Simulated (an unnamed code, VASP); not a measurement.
Li2O: VASP beside the unnamed code

The input INCAR:

```
SYSTEM = Li2O
PREC = Accurate
ENCUT = 750
EDIFF = 1E-7
ISMEAR = -1
SIGMA = 0.05
LREAL = .FALSE.
LASPH = .TRUE.
NELM = 120
ALGO = Normal
ISIF = 3
LWAVE = .FALSE.
LCHARG = .FALSE.
GGA = PE
IVDW = 13
IBRION = 2
NSW = 60
EDIFFG = -0.01
GGA_COMPAT = .FALSE.
NELMIN = 4
```

Contents of KPOINTS:

```
regular mesh
0
G
  10 10 10
  0 0 0
```

POSCAR

```
Li2O
1.0
    0.0000000000      2.3268543819      2.3268543819
    2.3268543819      0.0000000000      2.3268543819
    2.3268543819      2.3268543819      0.0000000000
O Li
1 2
Direct
    0.0000000000      0.0000000000      0.0000000000
    0.2500000000      0.2500000000      0.2500000000
    0.7500000000      0.7500000000      0.7500000000
```

File input.yaml:

```yaml
crystal:
  lattice:
    - [0.0, 2.3268543819, 2.3268543819]
    - [2.3268543819, 0.0, 2.3268543819]
    - [2.3268543819, 2.3268543819, 0.0]
  atoms:
    - { symbol: O, position: [0.0, 0.0, 0.0] }
    - { symbol: Li, position: [0.25, 0.25, 0.25] }
    - { symbol: Li, position: [0.75, 0.75, 0.75] }
hamiltonian:
  xc: pbe
  pseudopotentials: { kind: paw }
  dispersion: d4
kpoints:
  mp_grid: { grid: [10, 10, 10] }
scf:
  occupations: { method: fermi_dirac, width: 0.05 }
output:
  forces: true
  stress: true
  write_density: true
  write_potential: true
  elf: true
  volumetric_format: npy
relax:
  f_tol: 0.01
  max_steps: 40
  cell: { stress_tol: 0.05 }
```

Alike in both runs: task relaxation of cell and atoms; functional PBE; dispersion D4; k mesh 10 × 10 × 10; occupations fermi-dirac, width 0.05 eV; no spin polarisation.

|  | VASP | unnamed code |
| --- | --- | --- |
| version | VASP 6.6.1 | unnamed code |
| potentials or method | VASP PAW PBE potentials, release 64 (O, Li_sv) | unnamed-code PAW |
| plane-wave cutoff (eV) | 750 | 420 |
| valence electrons in the cell | 12 | 12 |

|  | VASP | unnamed code | unnamed code less VASP |
| --- | --- | --- | --- |
| gap on the k mesh at the Fermi level, each at its own relaxed structure (eV) | 5.02 | 5.02 | +0.006 |
| relaxed volume (Å³/atom) | 8.05 | 8.07 | +0.021 |
| relaxed cell length with the largest relative difference (Å) | 3.245 | 3.248 | +0.0029 |

Noted on the unnamed code's run: the plane-wave basis is chosen anew once the cell has moved, so the energies of steps on either side of that aren't comparable.

Time and hardware:

- unnamed code: 3.2 s of wall time on 2 threads of an Intel Xeon 6975P-C (Granite Rapids), started by `dft run input.yaml --threads 2 --pin off --max-ram 5632MiB --backend cpu --events-out ev --progress --plain --runs-dir out`.

Each run was timed once on a shared host, so it is rough. The unnamed code's time covers its whole relaxation, of 7 steps. The unnamed code was a development build. These times show the scale of the cost.
